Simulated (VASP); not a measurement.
Wanted: the native input for a VASP 6.6.1 run.

- Task: single point
- Functional: PBE
- Potentials or basis: VASP PAW PBE potentials, release 64 (Ti_sv, N)
- Cutoff: 600 eV
- k mesh: 4 × 4 × 4
- Occupations: fermi-dirac, width 0.05 eV
- Spin: no spin polarisation
- Dipole correction: no
- Further INCAR settings: ALGO = Normal; EDIFF = 1e-06; NBANDS = 16

The structure of TiN lies in POSCAR:

```
TiN
1.0
    0.0000000000      2.1220000000      2.1220000000
    2.1220000000      0.0000000000      2.1220000000
    2.1220000000      2.1220000000      0.0000000000
Ti N
1 1
Direct
    0.0000000000      0.0000000000      0.0000000000
    0.5000000000      0.5000000000      0.5000000000
```

These files were run (other wordings do the same):

INCAR

```
PREC = Accurate
ENCUT = 600
EDIFF = 1E-6
ISMEAR = -1
SIGMA = 0.05
LREAL = F
LASPH = T
NELM = 120
ALGO = Normal
ISIF = 2
LWAVE = F
LCHARG = F
GGA = PE
NBANDS = 16
GGA_COMPAT = F
```

KPOINTS

```
Automatic mesh
0
Gamma
  4 4 4
```

Potentials or basis: VASP PAW PBE potentials, release 64 (Ti_sv, N).

Launch:

```console
$ cat potpaw_PBE.64/Ti_sv/POTCAR potpaw_PBE.64/N/POTCAR > POTCAR
$ mpirun -np 1 vasp_std > vasp.out
```

It gave:

| Quantity | Value |
| --- | --- |
| Pressure | 1.5 GPa |
| Band gap on the k mesh | zero (an odd number of electrons rules out a gap without spin polarisation) |

Caveat: the k points lie up to 0.64 Å⁻¹ apart, too coarse for converged energies and pressures of a metal; an odd number of electrons without spin polarisation forces a metal; a magnetic or distorted state may lie lower.

Run time: 3.4 s on 1 thread of Intel Xeon 8259CL, with other jobs on the host, peak memory 0.13 GiB.
